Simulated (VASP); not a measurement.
Input of a VASP 6.6.1 run:

INCAR

```
SYSTEM = Sr2ZrWO6
PREC = Accurate
ENCUT = 520
EDIFF = 1E-6
ISMEAR = 1
SIGMA = 0.05
LREAL = .FALSE.
LASPH = .TRUE.
NELM = 120
ALGO = Normal
ISIF = 2
LWAVE = .FALSE.
LCHARG = .FALSE.
GGA = PS
NBANDS = 52
NELECT = 80.0
GGA_COMPAT = .FALSE.
```

The input KPOINTS:

```
Automatic mesh
0
Gamma
  2 2 2
  0.5 0.5 0.5
```

File POSCAR:

```
Sr2ZrWO6
1.0
    8.2600000000      0.0000000000      0.0000000000
    0.0000000000      4.1300000000      0.0000000000
    0.0000000000      0.0000000000      4.1300000000
Sr W Zr O
2 1 1 6
Direct
    0.9884730000      0.9783010000      0.9647340000
    0.5038200000      0.9958890000      0.0156000000
    0.2485480000      0.4824100000      0.5106960000
    0.7484730000      0.4784450000      0.5325650000
    0.2471130000      0.5025250000      0.0096220000
    0.7513140000      0.5207280000      0.9984340000
    0.9992050000      0.5110540000      0.4754160000
    0.5008500000      0.4993710000      0.4943540000
    0.2597650000      0.0147750000      0.5074030000
    0.7399720000      0.9930160000      0.4824840000
```

Potentials or basis: VASP PAW PBE potentials, release 64 (Sr_sv, W_sv, Zr_sv, O).

The run is started by

```console
$ cat potpaw_PBE.64/Sr_sv/POTCAR potpaw_PBE.64/W_sv/POTCAR potpaw_PBE.64/Zr_sv/POTCAR potpaw_PBE.64/O/POTCAR > POTCAR
$ mpirun -np 1 vasp_std > vasp.out
```

(1) What does it give for the largest force?

Results:

(1) 5.795 eV/Å.

Caveat: the k points lie up to 0.76 Å⁻¹ apart; the cell carries a net charge on a neutralising background, which shifts energy and pressure; the PAW data sets were made with another functional, which shifts forces and pressure a little.

The PBEsol single point behind this (10 atoms in its input) needed 28 s (wall time) on one MPI rank of Intel Xeon 8481C. The host was shared with other jobs.
